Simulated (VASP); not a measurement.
# Sn (Im-3m) in VASP: single point with PBEsol

Aim: the single point of Sn with PBEsol.

All numbers are computed with VASP 6.6.1; they aren't measurements. Logs are shortened: lines on timing, memory, paths and dates and some standing lists are left out, and cuts for length are marked.

## Step 1: The cell of the first run

Symmetry: Im-3m, No. 229, cubic system. The conventional cell has a = 3.737 Å, b = 3.737 Å, c = 3.737 Å, α = 90.00°, β = 90.00°, γ = 90.00°. Within 4.3 Å of Sn (site symmetry m-3m) lie 14 Sn at 3.24 to 3.74 Å.

This isn't the form of Sn at room conditions, which is tetragonal (white tin).

## Step 2: Single point, PBEsol

Input file INCAR:

```
SYSTEM = Sn
PREC = Accurate
ENCUT = 500
EDIFF = 1E-6
ISMEAR = -1
SIGMA = 0.1
LREAL = .False.
LASPH = .True.
NELM = 120
ALGO = Normal
ISIF = 2
LWAVE = .False.
LCHARG = .False.
GGA = PS
NBANDS = 13
GGA_COMPAT = .False.
```

Input file KPOINTS:

```
Automatic mesh
0
Gamma
  17 17 17
  0 0 0
```

Input file POSCAR:

```
Sn
1.0
   -1.8686986201      1.8686986201      1.8686986201
    1.8686986201     -1.8686986201      1.8686986201
    1.8686986201      1.8686986201     -1.8686986201
Sn
1
Direct
    0.0000000000      0.0000000000      0.0000000000
```

Potentials or basis: VASP PAW PBE potentials, release 64 (Sn_d).

Started as:

```console
$ cat potpaw_PBE.64/Sn_d/POTCAR > POTCAR
$ mpirun -np 1 vasp_std > vasp.out
```

OUTCAR:

```text
SYSTEM = Sn
   PREC = Accurate
   ENCUT = 500
   EDIFF = 1E-6
   ISMEAR = -1
   LREAL = .False.
   LASPH = .True.
   NELM = 120
   ISIF = 2
   GGA = PS

 ion  position               nearest neighbor table
   1  0.000  0.000  0.000-

  LATTYP: Found a body centered cubic cell.
 ALAT       =     3.7373972402

  Lattice vectors:

 A1 = (  -1.8686986201,   1.8686986201,   1.8686986201)
 A2 = (   1.8686986201,  -1.8686986201,   1.8686986201)
 A3 = (   1.8686986201,   1.8686986201,  -1.8686986201)

Analysis of symmetry for initial positions (statically):
=====================================================================
 Subroutine PRICEL returns:
 Original cell was already a primitive cell.

 Routine SETGRP: Setting up the symmetry group for a
 body centered cubic supercell.

 Subroutine GETGRP returns: Found 48 space group operations
 (whereof 48 operations were pure point group operations)
 out of a pool of 48 trial point group operations.

The static configuration has the point symmetry O_h .

Analysis of symmetry for dynamics (positions and initial velocities):
=====================================================================
 Subroutine PRICEL returns:
 Original cell was already a primitive cell.

 Routine SETGRP: Setting up the symmetry group for a
 body centered cubic supercell.

 Subroutine GETGRP returns: Found 48 space group operations
 (whereof 48 operations were pure point group operations)
 out of a pool of 48 trial point group operations.

The dynamic configuration has the point symmetry O_h .

 Subroutine INISYM returns: Found 48 space group operations
 (whereof 48 operations are pure point group operations),
 and found     1 'primitive' translations

----------------------------------------------------------------------------------------

                                     Primitive cell

  volume of cell :      26.1022

  direct lattice vectors                    reciprocal lattice vectors
    -1.868698620  1.868698620  1.868698620     0.000000000  0.267565885  0.267565885
     1.868698620 -1.868698620  1.868698620     0.267565885  0.000000000  0.267565885
     1.868698620  1.868698620 -1.868698620     0.267565885  0.267565885  0.000000000

  length of vectors
     3.236680954  3.236680954  3.236680954     0.378395303  0.378395303  0.378395303

  position of ions in fractional coordinates (direct lattice)
     0.000000000  0.000000000  0.000000000

  ion indices of the primitive-cell ions
   primitive index   ion index
                 1           1

----------------------------------------------------------------------------------------

 KPOINTS: Automatic mesh

Automatic generation of k-mesh.
 Grid dimensions read from file:
 generate k-points for:   17   17   17

 Generating k-lattice:

  Cartesian coordinates                     Fractional coordinates (reciprocal lattice)
     0.000000000  0.015739170  0.015739170     0.058823529  0.000000000  0.000000000
     0.015739170  0.000000000  0.015739170     0.000000000  0.058823529  0.000000000
     0.015739170  0.015739170  0.000000000     0.000000000  0.000000000  0.058823529

  Length of vectors
     0.022258547  0.022258547  0.022258547

  Shift w.r.t. Gamma in fractional coordinates (k-lattice)
     0.000000000  0.000000000  0.000000000

 Subroutine IBZKPT returns following result:
 ===========================================

 Found    165 irreducible k-points:

 Following reciprocal coordinates:
            Coordinates               Weight
  0.000000  0.000000  0.000000      1.000000
  0.058824  0.000000  0.000000     12.000000
  0.117647  0.000000  0.000000     12.000000
  0.176471  0.000000  0.000000     12.000000
  0.235294  0.000000  0.000000     12.000000
  0.294118  0.000000  0.000000     12.000000
[... 16 lines left out ...]
  0.411765  0.117647 -0.000000     48.000000
  0.176471  0.176471  0.000000     24.000000
 [... further k-points ...]
   k-points           NKPTS =    165   k-points in BZ     NKDIM =    165   number of bands    NBANDS=     13
   number of dos      NEDOS =    301   number of ions     NIONS =      1
   total plane-waves  NPLWV =  13824
   dimension x,y,z NGX =    24 NGY =   24 NGZ =   24
   dimension x,y,z NGXF=    48 NGYF=   48 NGZF=   48
   ions per type =               1
   NGX,Y,Z   is equivalent  to a cutoff of  12.33, 12.33, 12.33 a.u.
   NGXF,Y,Z  is equivalent  to a cutoff of  24.65, 24.65, 24.65 a.u.
 SYSTEM =  Sn
   PREC   = accura    normal or accurate (medium, high low for compatibility)
   ISTART =      0    job   : 0-new  1-cont  2-samecut
   ICHARG =      2    charge: 1-file 2-atom 10-const
   ISPIN  =      1    spin polarized calculation?
   LNONCOLLINEAR =      F non collinear calculations
   LSORBIT =      F    spin-orbit coupling
   LASPH  =      T    aspherical Exc in radial PAW
   ENCUT  =  500.0 eV  36.75 Ry    6.06 a.u.   5.90  5.90  5.90*2*pi/ulx,y,z
   NELM   =    120;   NELMIN=  2; NELMDL= -5     # of ELM steps
   EDIFF  = 0.1E-05   stopping-criterion for ELM
   LREAL  =      F    real-space projection
   EDIFFG = 0.1E-04   stopping-criterion for IOM
   NSW    =      0    number of steps for IOM
   IBRION =     -1    ionic relax: 0-MD 1-quasi-New 2-CG
   NFREE  =      0    steps in history (QN), initial steepest desc. (CG)
   ISIF   =      2    stress and relaxation
   ISYM   =      2    0-nonsym 1-usesym 2-fastsym
   POTIM  = 0.5000    time-step for ionic-motion
   TEBEG  =    0.0;   TEEND  =   0.0 temperature during run
   PSTRESS=    0.0 pullay stress
   NELECT =      14.0000    total number of electrons
   NUPDOWN=      -1.0000    fix difference up-down
   EMIN   =  10.00;   EMAX   =-10.00  energy-range for DOS
   EFERMI =   0.00;   METHOD = LEGACY
   ISMEAR =    -1;   SIGMA  =   0.10  broadening in eV -4-tet -1-fermi 0-gaus
   EFERMI_NEDOS =   21; number of points for ismear=-14 and -15
   IALGO  =     38    algorithm
   IMIX   =      4    mixing-type and parameters
     AMIX     =   0.40;   BMIX     =  1.00
     AMIX_MAG =   1.60;   BMIX_MAG =  1.00
  volume/ion in A,a.u.               =      26.10       176.15
  Fermi-wavevector in a.u.,A,eV,Ry     =   1.330122  2.513567 24.071773  1.769225
  Thomas-Fermi vector in A             =   2.459233
   LORBIT       =      0    0 simple, 1 ext, 2 COOP (PROOUT), +10 PAW based schemes
   GGA     = PS    functional components
   LHFCALC =     F    Hartree Fock is set to
   AEXX    =    0.0000 exact exchange contribution
   IVDW    =     0    specifies the selected vdW correction
   LEPSILON=     F    determine dielectric tensor
   LRPA    =     F    only Hartree local field effects (RPA)
 non-spin polarized calculation
  energy-cutoff  :      500.00
  volume of cell :       26.10
 maximum number of plane-waves:       682
   NGX = 11   NGY = 11   NGZ = 11

 number of electron      13.9999991 magnetization

 Free energy of the ion-electron system (eV)
  ---------------------------------------------------
  ext. energy  EPLUGINS =         0.00000000
  ---------------------------------------------------
  free energy    TOTEN  =        -4.23928218 eV

  energy without entropy =       -4.22167755  energy(sigma->0) =       -4.23047986

 E-fermi :   8.4248     XC(G=0): -10.6976

 val. band max:        8.3662002451   @ k =   0.2941   0.1765   0.1176
 cond. band min:       8.4441228343   @ k =  -0.4118   0.4118   0.4118
 fundamental gap:      0.0779225892
 Fermi energy:         8.4247512090

 k-point     1 :       0.0000    0.0000    0.0000
  band No.  band energies     occupation
      1     -13.0495      2.00000
      2     -13.0495      2.00000
      3     -13.0495      2.00000
      4     -12.8915      2.00000
      5     -12.8915      2.00000
      6      -2.9739      2.00000
      7      16.7568      0.00000
      8      16.7568      0.00000
      9      16.7568      0.00000
     10      20.6315      0.00000
     11      20.6315      0.00000
     12      20.6315      0.00000
     13      21.4831      0.00000

 k-point     2 :       0.0588    0.0000    0.0000
  band No.  band energies     occupation
      1     -13.0513      2.00000
      2     -13.0469      2.00000
      3     -13.0411      2.00000
      4     -12.8935      2.00000
      5     -12.8916      2.00000
      6      -2.8958      2.00000
      7      16.0413      0.00000
      8      16.4220      0.00000
      9      16.6435      0.00000
     10      19.7462      0.00000
     11      20.0162      0.00000
     12      20.4559      0.00000
     13      21.9214      0.00000

 k-point     3 :       0.1176    0.0000    0.0000
  band No.  band energies     occupation
      1     -13.0564      2.00000
      2     -13.0400      2.00000
      3     -13.0171      2.00000
      4     -12.8990      2.00000
      5     -12.8923      2.00000
      6      -2.6613      2.00000
      7      14.3869      0.00000
      8      15.6663      0.00000
      9      16.3145      0.00000
     10      18.8801      0.00000
     11      19.2309      0.00000
     12      20.3031      0.00000
     13      22.3038      0.00000

 k-point     4 :       0.1765    0.0000    0.0000
  band No.  band energies     occupation
      1     -13.0642      2.00000
      2     -13.0311      2.00000
      3     -12.9805      2.00000
      4     -12.9060      2.00000
      5     -12.8932      2.00000
      6      -2.2697      2.00000
      7      12.4449      0.00000
      8      14.8072      0.00000
      9      15.8345      0.00000
     10      18.2070      0.00000
     11      18.5448      0.00000
     12      20.4322      0.00000
     13      22.6051      0.00000

 k-point     5 :       0.2353    0.0000    0.0000
  band No.  band energies     occupation
      1     -13.0736      2.00000
      2     -13.0240      2.00000
      3     -12.9360      2.00000
      4     -12.9116      2.00000
      5     -12.8944      2.00000
      6      -1.7208      2.00000
      7      10.4876      0.00000
      8      13.9955      0.00000
      9      15.3089      0.00000
     10      17.6662      0.00000
     11      17.9747      0.00000
     12      20.8334      0.00000
     13      22.9456      0.00000
[... 257 lines left out ...]
 k-point    22 :       0.3529    0.1176    0.0000
  band No.  band energies     occupation
      1     -13.0853      2.00000
      2     -13.0193      2.00000
      3     -12.9076      2.00000
      4     -12.9016      2.00000
      5     -12.8251      2.00000
      6       1.0270      2.00000
      7       5.4953      2.00000
      8      10.7209      0.00000
      9      13.3124      0.00000
     10      17.4364      0.00000
     11      19.4629      0.00000
     12      21.7944      0.00000
     13      24.6115      0.00000

 k-point    23 :       0.4118    0.1176   -0.0000
  band No.  band energies     occupation
      1     -13.0882      2.00000
      2     -13.0210      2.00000
      3     -12.9041      2.00000
      4     -12.9017      2.00000
      5     -12.8116      2.00000
      6       1.9475      2.00000
      7       4.2819      2.00000
      8      10.5389      0.00000
      9      13.1685      0.00000
     10      17.3278      0.00000
     11      19.3869      0.00000
     12      22.6435      0.00000
     13      23.7912      0.00000

 k-point    24 :       0.1765    0.1765    0.0000
  band No.  band energies     occupation
      1     -13.0654      2.00000
      2     -13.0212      2.00000
      3     -12.9186      2.00000
      4     -12.9040      2.00000
      5     -12.8860      2.00000
      6      -0.8616      2.00000
      7       9.3350      0.00022
      8      10.9841      0.00000
      9      13.9657      0.00000
     10      18.6644      0.00000
     11      19.0505      0.00000
     12      21.8028      0.00000
     13      23.5393      0.00000

 [... further k-points ...]

------------------------ aborting loop because EDIFF is reached ----------------------------------------

  FORCE on cell =-STRESS in cart. coord.  units (eV):
  Direction    XX          YY          ZZ          XY          YZ          ZX
  --------------------------------------------------------------------------------------
  -------------------------------------------------------------------------------------
  Total       -0.0114275     -0.0114275     -0.0114275      0.0000000      0.0000000      0.0000000
  in kB       -0.7014286     -0.7014286     -0.7014286      0.0000000      0.0000000      0.0000000
  external PRESSURE =      -0.7014286 kB  Pullay stress =       0.0000000 kB

 VOLUME and BASIS-vectors are now :
 -----------------------------------------------------------------------------
  energy-cutoff  :      500.00
  volume of cell :       26.10
      direct lattice vectors                 reciprocal lattice vectors
    -1.868698620  1.868698620  1.868698620     0.000000000  0.267565885  0.267565885
     1.868698620 -1.868698620  1.868698620     0.267565885  0.000000000  0.267565885
     1.868698620  1.868698620 -1.868698620     0.267565885  0.267565885  0.000000000

 POSITION                                       TOTAL-FORCE (eV/Angst)
 -----------------------------------------------------------------------------------
      0.00000      0.00000      0.00000         0.000000      0.000000     -0.000000
 -----------------------------------------------------------------------------------
    total drift:                                0.000000      0.000000      0.000000

  FREE ENERGIE OF THE ION-ELECTRON SYSTEM (eV)
  ---------------------------------------------------
  free  energy   TOTEN  =        -4.2392821785 eV

  energy  without entropy=       -4.2216775492  energy(sigma->0) =       -4.23047986
```

It took 25 s on 1 thread of Intel Xeon 8481C, shared host; peak memory 0.17 GiB.

What came out:

```yaml
Free_energy: -4.2393 eV
Pressure: -0.1 GPa
Band_gap_on_the_k_mesh: zero (bands 7 and 8 overlap by 10.90 eV)
```

Caveat: the PAW data sets were made with another functional, which shifts forces and pressure a little; spin-orbit coupling is left out, which moves the levels of the heavy elements.

The gap in the log of VASP goes by the Fermi energy; the results here count the filled bands.